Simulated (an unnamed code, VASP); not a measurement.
**AlB2As3: VASP beside the unnamed code**

File INCAR:

```
SYSTEM = AlB2As3
ALGO = Normal
EDIFF = 1E-7
ENCUT = 520
GGA = PE
ISIF = 2
ISMEAR = 0
LASPH = .TRUE.
LCHARG = .TRUE.
LELF = .TRUE.
LREAL = .FALSE.
LVHAR = .TRUE.
LWAVE = .FALSE.
NBANDS = 21
NELM = 80
PREC = Accurate
SIGMA = 0.1
```

Contents of KPOINTS:

```
k-points
0
G
  6 6 2
  0 0 0
```

POSCAR

```
AlB2As3
1.0
    3.6625378400      0.0000000000      0.0000000000
   -1.8312689200      3.1718508100      0.0000000000
    0.0000000000      0.0000000000      9.0349815600
Al B As
1 2 3
Direct
    0.0000000000      0.0000000000      0.0000000000
    0.3333333300      0.6666666700      0.6686666600
    0.6666666700      0.3333333300      0.3313333400
    0.3333333300      0.6666666700      0.1657571800
    0.6666666700      0.3333333300      0.8342428200
    0.0000000000      0.0000000000      0.5000000000
```

Input for the unnamed code:

```yaml
crystal:
  lattice:
    - [3.66253784, 0.0, 0.0]
    - [-1.83126892, 3.17185081, 0.0]
    - [0.0, 0.0, 9.03498156]
  atoms:
    - { symbol: Al, position: [0.0, 0.0, 0.0] }
    - { symbol: B, position: [0.33333333, 0.66666667, 0.66866666] }
    - { symbol: B, position: [0.66666667, 0.33333333, 0.33133334] }
    - { symbol: As, position: [0.33333333, 0.66666667, 0.16575718] }
    - { symbol: As, position: [0.66666667, 0.33333333, 0.83424282] }
    - { symbol: As, position: [0.0, 0.0, 0.5] }
basis:
  ecutwfc: 420
kpoints:
  mp_grid: { grid: [6, 6, 2] }
hamiltonian:
  xc: pbe
scf:
  occupations: { method: gaussian, width: 0.1 }
  lower_state_search: "off"
output:
  forces: true
  stress: true
  eigenvalues: true
```

Change from the starting cell: species swapped into the InSn2Te3 type (P-3m1, No. 164).

Alike in both runs: task single point; functional PBE; k mesh 6 × 6 × 2; occupations gaussian, width 0.1 eV; no spin polarisation.

```csv
,VASP,unnamed code
version,VASP 6.6.1,unnamed code
potentials or method,"VASP PAW PBE potentials, release 64 (Al, B, As)","scalar-relativistic, plane waves, PAW"
plane-wave cutoff (eV),520,420
valence electrons in the cell,24,54
```

VASP gave:

```
gap on the k mesh at the Fermi level (eV)                     : none
pressure (GPa)                                                : -11.4
traceless stress, the component that is largest in VASP (GPa) : -0.43
rms of the force components (eV/Å)                            : 0.626
```

What did the unnamed code give for the same quantities?

gap on the k mesh at the Fermi level (eV): none; pressure (GPa): -11.5; traceless stress, the component that is largest in VASP (GPa): -0.42; rms of the force components (eV/Å): 0.623.

Atom by atom the forces differ by 0.004 eV/Å (rms over components). A gap of «none» marks a metal or a gap that the smearing closes. VASP's potentials hold 24 valence electrons a cell and the unnamed code's 54, so a difference there can come from the potentials and not from the codes.

Time and hardware:

- unnamed code: 4.2 s of wall time on 1 thread of an Arm Neoverse V1, started by `dft run input.yaml --threads 1 --pin off --max-ram 2560MiB --backend cpu --events-out ev --progress --plain --runs-dir out`.

Each time is that of a single run on a host shared with other jobs, which can slow it. A time includes anything else that the run computed. The unnamed code was a development build. These times show the scale of the cost.
